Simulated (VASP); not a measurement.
# H2 in VASP: notebook, part 2 of 2

VASP 6.6.1.

## (3) Single point, r2SCAN50

Input file POSCAR:

```
H
1.0
   12.0000000000      0.0000000000      0.0000000000
    0.0000000000     12.3000000000      0.0000000000
    0.0000000000      0.0000000000     12.6000000000
H
2
Direct
    0.5000000000      0.5000000000      0.4705755676
    0.5000000000      0.5000000000      0.5294244324
```

Input file INCAR.step1:

```
PREC = Accurate
ENCUT = 440
EDIFF = 1E-5
ISMEAR = -1
SIGMA = 0.01
LREAL = F
LASPH = T
NELM = 120
ALGO = Normal
ISIF = 2
LWAVE = T
LCHARG = F
NBANDS = 8
GGA = PE
GGA_COMPAT = F
NELMDL = -8
```

Input file INCAR.step2:

```
PREC = Accurate
ENCUT = 440
EDIFF = 1E-6
ISMEAR = -1
SIGMA = 0.01
LREAL = F
LASPH = T
NELM = 120
ALGO = Normal
ISIF = 2
LWAVE = F
LCHARG = F
METAGGA = R2SCAN
LHFCALC = T
AEXX = 0.5
LMIXTAU = T
PRECFOCK = Normal
NBANDS = 8
ISTART = 1
GGA_COMPAT = F
```

Input file KPOINTS:

```
Automatic mesh
0
Gamma
  1 1 1
```

Potentials or basis: VASP PAW PBE potentials, release 64 (H).

Started as:

```console
$ cat potpaw_PBE.64/H/POTCAR > POTCAR
$ cp INCAR.step1 INCAR
$ mpirun -np 1 vasp_gam > vasp.out
$ cp INCAR.step2 INCAR
$ mpirun -np 1 vasp_gam > vasp.out
```

OUTCAR:

```text
PREC = Accurate
   ENCUT = 440
   EDIFF = 1E-6
   ISMEAR = -1
   LREAL = F
   LASPH = T
   NELM = 120
   ISIF = 2
   METAGGA = R2SCAN
   LHFCALC = T
   AEXX = 0.5
   PRECFOCK = Normal
   ISTART = 1

 ion  position               nearest neighbor table
   1  0.500  0.500  0.471-   2 0.74
   2  0.500  0.500  0.529-   1 0.74

  LATTYP: Found a simple orthorhombic cell.
 ALAT       =    12.0000000000
 B/A-ratio  =     1.0250000000
 C/A-ratio  =     1.0500000000

  Lattice vectors:

 A1 = (  12.0000000000,   0.0000000000,   0.0000000000)
 A2 = (   0.0000000000,  12.3000000000,   0.0000000000)
 A3 = (   0.0000000000,   0.0000000000,  12.6000000000)

Analysis of symmetry for initial positions (statically):
=====================================================================
 Subroutine PRICEL returns:
 Original cell was already a primitive cell.

 Routine SETGRP: Setting up the symmetry group for a
 simple orthorhombic supercell.

 Subroutine GETGRP returns: Found  8 space group operations
 (whereof  8 operations were pure point group operations)
 out of a pool of  8 trial point group operations.

The static configuration has the point symmetry D_2h.

Analysis of symmetry for dynamics (positions and initial velocities):
=====================================================================
 Subroutine PRICEL returns:
 Original cell was already a primitive cell.

 Routine SETGRP: Setting up the symmetry group for a
 simple orthorhombic supercell.

 Subroutine GETGRP returns: Found  8 space group operations
 (whereof  8 operations were pure point group operations)
 out of a pool of  8 trial point group operations.

The dynamic configuration has the point symmetry D_2h.

[... 92 lines left out ...]
   IMIX   =      1    mixing-type and parameters
     AMIX     =   0.40;   BMIX     =  1.00
     AMIX_MAG =   1.60;   BMIX_MAG =  1.00
  volume/ion in A,a.u.               =     929.88      6275.14
  Fermi-wavevector in a.u.,A,eV,Ry     =   0.167726  0.316955  0.382757  0.028132
  Thomas-Fermi vector in A             =   0.873280
   LORBIT       =      0    0 simple, 1 ext, 2 COOP (PROOUT), +10 PAW based schemes
   METAGGA = R2SCAN    functional components
   LHFCALC =     T    Hartree Fock is set to
   PRECFOCK=normal    Normal, Fast or Accurate (Low or Medium for compatibility)
   ENCUT4O =  -1.0   cutoff for four orbital integrals eV
   NKREDX  =     1    reduce k-point grid by
   NKREDY  =     1    reduce k-point grid by
   NKREDZ  =     1    reduce k-point grid by
   AEXX    =    0.5000 exact exchange contribution
   HFSCREEN=    0.0000 screening length (either q_TF or 0.3 A-1)
   HFSCREENC=   0.0000 screening length for correlation (either q_TF or 0.3 A-1)
   ENCUTFOCK=  -1.0 apply spherical cutoff to Coloumb kernel
   IVDW    =     0    specifies the selected vdW correction
   LEPSILON=     F    determine dielectric tensor
   LRPA    =     F    only Hartree local field effects (RPA)
 non-spin polarized calculation
  energy-cutoff  :      440.00
  volume of cell :     1859.76
 maximum number of plane-waves:     19491
 NGX is ok and might be reduce to    84

 number of electron       2.0000003 magnetization

 Free energy of the ion-electron system (eV)
  ---------------------------------------------------
  ext. energy  EPLUGINS =         0.00000000
  ---------------------------------------------------
  free energy    TOTEN  =        -9.49977346 eV

  energy without entropy =       -9.49977346  energy(sigma->0) =       -9.49977346

 E-fermi : -13.5161     XC(G=0):  -0.0862

 val. band max:      -13.7560481693   @ k =   0.0000   0.0000   0.0000
 cond. band min:       0.0072364417   @ k =   0.0000   0.0000   0.0000
 fundamental gap:     13.7632846110
 Fermi energy:       -13.5161311509

 k-point     1 :       0.0000    0.0000    0.0000
  band No.  band energies     occupation
      1     -13.7560      2.00000
      2       0.0072      0.00000
      3       0.8517      0.00000
      4       0.9346      0.00000
      5       0.9469      0.00000
      6       0.9962      0.00000
      7       1.0005      0.00000
      8       1.1321      0.00000

------------------------ aborting loop because EDIFF is reached ----------------------------------------

  FORCE on cell =-STRESS in cart. coord.  units (eV):
  Direction    XX          YY          ZZ          XY          YZ          ZX
  --------------------------------------------------------------------------------------
  -------------------------------------------------------------------------------------
  Total       -0.0782141     -0.0795447     -0.2299700      0.0000000      0.0000000      0.0000000
  in kB       -0.0673812     -0.0685275     -0.1981184      0.0000000      0.0000000      0.0000000
  external PRESSURE =      -0.1113424 kB  Pullay stress =       0.0000000 kB

 VOLUME and BASIS-vectors are now :
 -----------------------------------------------------------------------------
  energy-cutoff  :      440.00
  volume of cell :     1859.76
      direct lattice vectors                 reciprocal lattice vectors
    12.000000000  0.000000000  0.000000000     0.083333333  0.000000000  0.000000000
     0.000000000 12.300000000  0.000000000     0.000000000  0.081300813  0.000000000
     0.000000000  0.000000000 12.600000000     0.000000000  0.000000000  0.079365079

 POSITION                                       TOTAL-FORCE (eV/Angst)
 -----------------------------------------------------------------------------------
      6.00000      6.15000      5.92925         0.000000      0.000000      0.172696
      6.00000      6.15000      6.67075         0.000000      0.000000     -0.172696
 -----------------------------------------------------------------------------------
    total drift:                                0.000000      0.000000      0.000000

  FREE ENERGIE OF THE ION-ELECTRON SYSTEM (eV)
  ---------------------------------------------------
  free  energy   TOTEN  =        -9.4997734635 eV

  energy  without entropy=       -9.4997734635  energy(sigma->0) =       -9.49977346
```

OSZICAR.step1:

```text
N       E                     dE             d eps       ncg     rms          rms(c)
DAV:   1     0.353507568087E+01    0.35351E+01   -0.48933E+02    16   0.118E+02
DAV:   2    -0.650330528830E+01   -0.10038E+02   -0.10038E+02    16   0.277E+01
DAV:   3    -0.746474056033E+01   -0.96144E+00   -0.96144E+00    32   0.128E+01
DAV:   4    -0.746505269984E+01   -0.31214E-03   -0.31214E-03    16   0.253E-01
DAV:   5    -0.746505331791E+01   -0.61808E-06   -0.61808E-06    24   0.175E-02
DAV:   6    -0.746505331808E+01   -0.16379E-09   -0.16421E-09    16   0.257E-04
DAV:   7    -0.746505331808E+01   -0.12079E-11   -0.57554E-12     8   0.200E-05
DAV:   8    -0.746505331808E+01   -0.19895E-12    0.36593E-12     8   0.840E-06    0.453E+00
DAV:   9    -0.701041582914E+01    0.45464E+00   -0.22845E-01    16   0.137E+00    0.248E+00
DAV:  10    -0.676081486753E+01    0.24960E+00   -0.54726E-01    16   0.215E+00    0.300E-01
DAV:  11    -0.676473608358E+01   -0.39212E-02   -0.66504E-03    16   0.217E-01    0.251E-01
DAV:  12    -0.676047494865E+01    0.42611E-02   -0.52860E-03    24   0.203E-01    0.396E-02
DAV:  13    -0.676255096235E+01   -0.20760E-02   -0.10784E-03    16   0.834E-02    0.250E-02
DAV:  14    -0.676293234109E+01   -0.38138E-03   -0.20392E-05    16   0.166E-02    0.179E-02
DAV:  15    -0.676463610681E+01   -0.17038E-02   -0.48620E-04    24   0.630E-02    0.101E-02
DAV:  16    -0.676484083412E+01   -0.20473E-03   -0.27553E-05    24   0.147E-02    0.785E-03
DAV:  17    -0.676491803941E+01   -0.77205E-04   -0.87262E-06    16   0.771E-03    0.206E-03
DAV:  18    -0.676496376055E+01   -0.45721E-04   -0.19060E-06    16   0.374E-03    0.157E-03
DAV:  19    -0.676497259597E+01   -0.88354E-05   -0.44975E-07    16   0.200E-03
   1 F= -.67649726E+01 E0= -.67649726E+01  d E =-.175612E-11
```

Run time: 3.1 min. Hardware: 1 thread of Intel Xeon 8481C, shared host; peak memory 1.2 GiB.

What came out:

```yaml
Free_energy: -9.4998 eV
Largest_force: 0.173 eV/Å
Gap_between_the_frontier_levels: 13.76 eV
```

Forces in eV/Å, atoms in the order of the input:
```
H    0.000  0.000  0.173
H    0.000  0.000 -0.173
```

Caveat: the PAW data sets were made with another functional, which shifts forces and pressure a little.
